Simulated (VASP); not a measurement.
# BiTe3 (Im-3m) in VASP: a series of runs

The runs below take BiTe3 through single point, relaxation of cell and atoms, with PBE.

All numbers are computed with VASP 6.6.1; they aren't measurements. Logs are shortened: lines on timing, memory, paths and dates and some standing lists are left out, and cuts for length are marked.

## (1) The cell of the first run

Symmetry: Im-3m, No. 229, cubic system. Conventional cell: a = 6.449 Å, b = 6.449 Å, c = 6.449 Å, α = 90.00°, β = 90.00°, γ = 90.00°. Within 4.2 Å of Bi (site symmetry m-3m) lie 6 Te at 3.22 Å. Within 4.2 Å of Te (site symmetry 4/mmm) lie 2 Bi at 3.22 Å and 4 Te at 3.22 Å.

## (2) Single point, PBE

The input, INCAR:

```
PREC = Accurate
ENCUT = 520
EDIFF = 1E-6
ISMEAR = 0
SIGMA = 0.1
LREAL = False
LASPH = True
NELM = 80
ALGO = Normal
ISIF = 2
LWAVE = False
LCHARG = True
GGA = PE
LELF = True
LVHAR = True
NBANDS = 24
```

The input, KPOINTS:

```
Automatic mesh
0
Gamma
  8 8 8
```

The input, POSCAR:

```
BiTe3
1.0
   -3.2244420073      3.2244420073      3.2244420073
    3.2244420073     -3.2244420073      3.2244420073
    3.2244420073      3.2244420073     -3.2244420073
Bi Te
1 3
Direct
    0.0000000000      0.0000000000      0.0000000000
    0.0000000000      0.5000000000      0.5000000000
    0.5000000000      0.0000000000      0.5000000000
    0.5000000000      0.5000000000      0.0000000000
```

Potentials or basis: VASP PAW PBE potentials, release 64 (Bi_d, Te).

Launch:

```bash
$ cat potpaw_PBE.64/Bi_d/POTCAR potpaw_PBE.64/Te/POTCAR > POTCAR
$ mpirun -np 1 vasp_std > vasp.out
```

OUTCAR:

```text
PREC = Accurate
   ENCUT = 520
   EDIFF = 1E-6
   ISMEAR = 0
   LREAL = False
   LASPH = True
   NELM = 80
   ISIF = 2
   GGA = PE

 ion  position               nearest neighbor table
   1  0.000  0.000  0.000-   2 3.22   3 3.22   4 3.22   2 3.22   3 3.22   4 3.22
   2  0.000  0.500  0.500-   1 3.22   3 3.22   4 3.22   1 3.22   4 3.22   3 3.22
   3  0.500  0.000  0.500-   1 3.22   2 3.22   4 3.22   4 3.22   1 3.22   2 3.22
   4  0.500  0.500  0.000-   1 3.22   2 3.22   3 3.22   3 3.22   2 3.22   1 3.22

  LATTYP: Found a body centered cubic cell.
 ALAT       =     6.4488840146

  Lattice vectors:

 A1 = (  -3.2244420073,   3.2244420073,   3.2244420073)
 A2 = (   3.2244420073,  -3.2244420073,   3.2244420073)
 A3 = (   3.2244420073,   3.2244420073,  -3.2244420073)

Analysis of symmetry for initial positions (statically):
=====================================================================
 Subroutine PRICEL returns:
 Original cell was already a primitive cell.

 Routine SETGRP: Setting up the symmetry group for a
 body centered cubic supercell.

 Subroutine GETGRP returns: Found 48 space group operations
 (whereof 48 operations were pure point group operations)
 out of a pool of 48 trial point group operations.

The static configuration has the point symmetry O_h .

Analysis of symmetry for dynamics (positions and initial velocities):
=====================================================================
 Subroutine PRICEL returns:
 Original cell was already a primitive cell.

 Routine SETGRP: Setting up the symmetry group for a
 body centered cubic supercell.

 Subroutine GETGRP returns: Found 48 space group operations
 (whereof 48 operations were pure point group operations)
 out of a pool of 48 trial point group operations.

The dynamic configuration has the point symmetry O_h .

 Subroutine INISYM returns: Found 48 space group operations
 (whereof 48 operations are pure point group operations),
 and found     1 'primitive' translations

----------------------------------------------------------------------------------------

                                     Primitive cell

  volume of cell :     134.0984

  direct lattice vectors                    reciprocal lattice vectors
[... 88 lines left out ...]
   LASPH  =      T    aspherical Exc in radial PAW
   ENCUT  =  520.0 eV  38.22 Ry    6.18 a.u.  10.38 10.38 10.38*2*pi/ulx,y,z
   NELM   =     80;   NELMIN=  2; NELMDL= -5     # of ELM steps
   EDIFF  = 0.1E-05   stopping-criterion for ELM
   LREAL  =      F    real-space projection
   EDIFFG = 0.1E-04   stopping-criterion for IOM
   NSW    =      0    number of steps for IOM
   IBRION =     -1    ionic relax: 0-MD 1-quasi-New 2-CG
   NFREE  =      0    steps in history (QN), initial steepest desc. (CG)
   ISIF   =      2    stress and relaxation
   ISYM   =      2    0-nonsym 1-usesym 2-fastsym
   POTIM  = 0.5000    time-step for ionic-motion
   TEBEG  =    0.0;   TEEND  =   0.0 temperature during run
   PSTRESS=    0.0 pullay stress
   NELECT =      33.0000    total number of electrons
   NUPDOWN=      -1.0000    fix difference up-down
   EMIN   =  10.00;   EMAX   =-10.00  energy-range for DOS
   EFERMI =   0.00;   METHOD = LEGACY
   ISMEAR =     0;   SIGMA  =   0.10  broadening in eV -4-tet -1-fermi 0-gaus
   EFERMI_NEDOS =   21; number of points for ismear=-14 and -15
   IALGO  =     38    algorithm
   IMIX   =      4    mixing-type and parameters
     AMIX     =   0.40;   BMIX     =  1.00
     AMIX_MAG =   1.60;   BMIX_MAG =  1.00
  volume/ion in A,a.u.               =      33.52       226.24
  Fermi-wavevector in a.u.,A,eV,Ry     =   1.025900  1.938669 14.319727  1.052470
  Thomas-Fermi vector in A             =   2.159764
   LORBIT       =      0    0 simple, 1 ext, 2 COOP (PROOUT), +10 PAW based schemes
   GGA     = PE    functional components
   LHFCALC =     F    Hartree Fock is set to
   AEXX    =    0.0000 exact exchange contribution
   IVDW    =     0    specifies the selected vdW correction
   LEPSILON=     F    determine dielectric tensor
   LRPA    =     F    only Hartree local field effects (RPA)
 non-spin polarized calculation
 Gauss-broadening in eV      SIGMA  =   0.10
  energy-cutoff  :      520.00
  volume of cell :      134.10
 maximum number of plane-waves:      3631
 NGX is ok and might be reduce to    42

 number of electron      33.0000002 magnetization

 Free energy of the ion-electron system (eV)
  ---------------------------------------------------
  ext. energy  EPLUGINS =         0.00000000
  ---------------------------------------------------
  free energy    TOTEN  =       -13.48813688 eV

  energy without entropy =      -13.47530350  energy(sigma->0) =      -13.48172019

 E-fermi :   6.5128     XC(G=0):  -9.3251

 val. band max:        6.5033767302   @ k =   0.1250   0.1250   0.1250
 cond. band min:       6.5156234385   @ k =   0.1250   0.1250   0.1250
 fundamental gap:      0.0122467083
 Fermi energy:         6.5127851879

 k-point     1 :       0.0000    0.0000    0.0000
  band No.  band energies     occupation
      1     -16.7867      2.00000
      2     -16.7867      2.00000
      3     -16.7768      2.00000
      4     -16.7768      2.00000
      5     -16.7768      2.00000
      6      -7.0543      2.00000
[... 637 lines left out ...]
     23      12.2991      0.00000
     24      12.5392      0.00000

 [... further k-points ...]

------------------------ aborting loop because EDIFF is reached ----------------------------------------

  FORCE on cell =-STRESS in cart. coord.  units (eV):
  Direction    XX          YY          ZZ          XY          YZ          ZX
  --------------------------------------------------------------------------------------
  -------------------------------------------------------------------------------------
  Total       -0.0428611     -0.0428611     -0.0428611      0.0000000     -0.0000000      0.0000000
  in kB       -0.5120942     -0.5120942     -0.5120942      0.0000000     -0.0000000      0.0000000
  external PRESSURE =      -0.5120942 kB  Pullay stress =       0.0000000 kB

 VOLUME and BASIS-vectors are now :
 -----------------------------------------------------------------------------
  energy-cutoff  :      520.00
  volume of cell :      134.10
      direct lattice vectors                 reciprocal lattice vectors
    -3.224442007  3.224442007  3.224442007     0.000000000  0.155065589  0.155065589
     3.224442007 -3.224442007  3.224442007     0.155065589  0.000000000  0.155065589
     3.224442007  3.224442007 -3.224442007     0.155065589  0.155065589  0.000000000

 POSITION                                       TOTAL-FORCE (eV/Angst)
 -----------------------------------------------------------------------------------
      0.00000      0.00000      0.00000        -0.000000     -0.000000      0.000000
      3.22444      0.00000      0.00000         0.000000      0.000000     -0.000000
      0.00000      3.22444      0.00000         0.000000      0.000000     -0.000000
      0.00000      0.00000      3.22444         0.000000     -0.000000     -0.000000
 -----------------------------------------------------------------------------------
    total drift:                               -0.000000      0.000000     -0.000000

  FREE ENERGIE OF THE ION-ELECTRON SYSTEM (eV)
  ---------------------------------------------------
  free  energy   TOTEN  =       -13.4881368805 eV

  energy  without entropy=      -13.4753035025  energy(sigma->0) =      -13.48172019
```

It took 66 s on 1 thread of Intel Xeon Platinum 8259CL at 2.50GHz (Skylake/Cascade Lake), shared host; peak memory 0.3 GiB.

Results:

```
Free energy            : -13.4881 eV
Pressure               : -0.1 GPa
Band gap on the k mesh : zero (an odd number of electrons rules out a gap without spin polarisation)
```

Caveat: spin-orbit coupling is left out, which moves the levels of the heavy elements; an odd number of electrons without spin polarisation forces a metal; a magnetic or distorted state may lie lower.

## (3) Relaxation of cell and atoms, PBE

The input, INCAR:

```
ALGO     = Normal         # electronic algorithm
EDIFF    = 1E-7           # SCF threshold, eV
EDIFFG   = -0.001         # ionic threshold
ENCUT    = 600            # plane-wave cutoff, eV
GGA      = PE             # functional
IBRION   = 2              # ionic algorithm
ISIF     = 3              # what is computed and relaxed
ISMEAR   = 0              # smearing method
LASPH    = True           # aspherical terms in the spheres
LCHARG   = False          # write CHGCAR
LREAL    = False          # projectors in reciprocal space
LWAVE    = False          # write WAVECAR
NELM     = 80             # most SCF steps
NSW      = 80             # ionic steps
PREC     = Accurate       # precision mode
SIGMA    = 0.1            # smearing width, eV
```

The input, KPOINTS:

```
k-points
0
Gamma
  8 8 8
```

The input, POSCAR:

```
BiTe3
1.0
   -3.2248579178      3.2248579178      3.2248579178
    3.2248579178     -3.2248579178      3.2248579178
    3.2248579178      3.2248579178     -3.2248579178
Bi Te
1 3
Direct
    0.0000000000      0.0000000000      0.0000000000
    0.0000000000      0.5000000000      0.5000000000
    0.5000000000      0.0000000000      0.5000000000
    0.5000000000      0.5000000000      0.0000000000
```

Potentials or basis: VASP PAW PBE potentials, release 64 (Bi_d, Te).

Launch:

```bash
$ cat potpaw_PBE.64/Bi_d/POTCAR potpaw_PBE.64/Te/POTCAR > POTCAR
$ mpirun -np 1 vasp_std > vasp.out
```

OUTCAR:

```text
EDIFF = 1E-7
   EDIFFG = -0.001
   ENCUT = 600
   GGA = PE
   IBRION = 2
   ISIF = 3
   ISMEAR = 0
   LASPH = True
   LREAL = False
   NELM = 80
   NSW = 80
   PREC = Accurate

 ion  position               nearest neighbor table
   1  0.000  0.000  0.000-   2 3.22   3 3.22   4 3.22   2 3.22   3 3.22   4 3.22
   2  0.000  0.500  0.500-   1 3.22   3 3.22   4 3.22   1 3.22   4 3.22   3 3.22
   3  0.500  0.000  0.500-   1 3.22   2 3.22   4 3.22   4 3.22   1 3.22   2 3.22
   4  0.500  0.500  0.000-   1 3.22   2 3.22   3 3.22   3 3.22   2 3.22   1 3.22

  LATTYP: Found a body centered cubic cell.
 ALAT       =     6.4497158356

  Lattice vectors:

 A1 = (  -3.2248579178,   3.2248579178,   3.2248579178)
 A2 = (   3.2248579178,  -3.2248579178,   3.2248579178)
 A3 = (   3.2248579178,   3.2248579178,  -3.2248579178)

Analysis of symmetry for initial positions (statically):
[... 263 lines left out ...]
  energy without entropy =      -13.46994732  energy(sigma->0) =      -13.47629254

 E-fermi :   6.5217     XC(G=0):  -9.3268

 val. band max:        6.5096585455   @ k =   0.1250   0.1250   0.1250
 cond. band min:       6.5224725131   @ k =   0.1250   0.1250   0.1250
 fundamental gap:      0.0128139676
 Fermi energy:         6.5216977445

 k-point     1 :       0.0000    0.0000    0.0000
  band No.  band energies     occupation
      1     -16.7845      2.00000
      2     -16.7845      2.00000
      3     -16.7745      2.00000
      4     -16.7745      2.00000
      5     -16.7745      2.00000
      6      -7.0514      2.00000
[... 541 lines left out ...]
     19       8.6566      0.00000
     20       9.6062      0.00000

 [... further k-points ...]

------------------------ aborting loop because EDIFF is reached ----------------------------------------

  FORCE on cell =-STRESS in cart. coord.  units (eV):
  Direction    XX          YY          ZZ          XY          YZ          ZX
  --------------------------------------------------------------------------------------
  -------------------------------------------------------------------------------------
  Total        0.0019712      0.0019712      0.0019712     -0.0000000     -0.0000000      0.0000000
  in kB        0.0235626      0.0235626      0.0235626     -0.0000000     -0.0000000      0.0000000
  external PRESSURE =       0.0235626 kB  Pullay stress =       0.0000000 kB
[... 19 lines left out ...]
  FREE ENERGIE OF THE ION-ELECTRON SYSTEM (eV)
  ---------------------------------------------------
  free  energy   TOTEN  =       -13.4826377546 eV

  energy  without entropy=      -13.4699473204  energy(sigma->0) =      -13.47629254

 reached required accuracy - stopping structural energy minimisation
```

CONTCAR:

```text
BiTe3
   1.00000000000000
    -3.2239304328057070    3.2239304328057070    3.2239304328057070
     3.2239304328057070   -3.2239304328057070    3.2239304328057070
     3.2239304328057070    3.2239304328057070   -3.2239304328057070
  Bi              Te
     1     3
Direct
     0.0000000000000000    0.0000000000000000    0.0000000000000000
     0.0000000000000000    0.5000000000000000    0.5000000000000000
     0.5000000000000000    0.0000000000000000    0.5000000000000000
     0.5000000000000000    0.5000000000000000    0.0000000000000000

  0.00000000E+00  0.00000000E+00  0.00000000E+00
  0.00000000E+00  0.00000000E+00  0.00000000E+00
  0.00000000E+00  0.00000000E+00  0.00000000E+00
  0.00000000E+00  0.00000000E+00  0.00000000E+00
```

Run time: 2.7 min. Hardware: 1 thread of Intel Xeon Platinum 8259CL at 2.50GHz (Skylake/Cascade Lake), shared host; peak memory 0.38 GiB.

Results:

| Quantity | Value |
| --- | --- |
| Free energy | -13.4826 eV |
| Relaxed volume | 33.51 Å³/atom |
| Relaxed cell | a = 5.584 Å, b = 5.584 Å, c = 5.584 Å, α = 109.47°, β = 109.47°, γ = 109.47° |
| Space group after relaxing (to 0.1 Å) | Im-3m (No. 229) |
| Energy gained by relaxing | 0.0 meV/atom |
| Ionic steps | 3 |
| Pressure after relaxing | 0.0 GPa |

Final structure:
```yaml
crystal:
  lattice:
    - [-3.22393, 3.22393, 3.22393]
    - [3.22393, -3.22393, 3.22393]
    - [3.22393, 3.22393, -3.22393]
  atoms:
    - { symbol: Bi, position: [0.00000, 0.00000, 0.00000] }
    - { symbol: Te, position: [0.00000, 0.50000, 0.50000] }
    - { symbol: Te, position: [0.50000, 0.00000, 0.50000] }
    - { symbol: Te, position: [0.50000, 0.50000, 0.00000] }
```

Caveat: the highest band is partly filled, so the run has too few bands; spin-orbit coupling is left out, which moves the levels of the heavy elements.
